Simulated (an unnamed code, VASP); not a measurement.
## N in VASP and in the unnamed code

```
N
1.0
     6.06200    0.00000    0.00000
    -1.51550    4.16808    0.00000
     0.00000    0.00000   29.31682
N
2
Direct
  0.45137 0.91748 0.60910
  0.45646 0.92750 0.64778
```

Alike in both runs: task single point; functional PBE; dispersion D3(BJ); k mesh 5 × 6 × 1; occupations gaussian, width 0.05 eV; no spin polarisation.

```csv
,VASP,unnamed code
version,VASP 6.6.1,unnamed code
potentials or method,"VASP PAW PBE potentials, release 64 (N), cutoff 520 eV","scalar-relativistic, plane waves, PAW"
valence electrons in the cell,10,10
```

|  | VASP | unnamed code | unnamed code less VASP |
| --- | --- | --- | --- |
| gap on the k mesh at the Fermi level (eV) | 7.63 | 7.67 | +0.038 |
| rms of the force components (eV/Å) | 1.720 | 2.347 | +0.6269 |

Atom by atom the forces differ by 0.627 eV/Å (rms over components).

Noted on VASP's run: the standard files for N, O and F lose accuracy on very short bonds.

Run times:

- unnamed code: 6.8 s of wall time on 4 threads of an Arm Neoverse N1, started by `dft run input.yaml --threads 4 --pin off --max-ram 8847MiB --backend cpu --events-out ev --progress --plain --runs-dir out`.

Each run was timed once on a shared host, so it is rough. A run may also have computed things that aren't shown. The unnamed code was a development build.
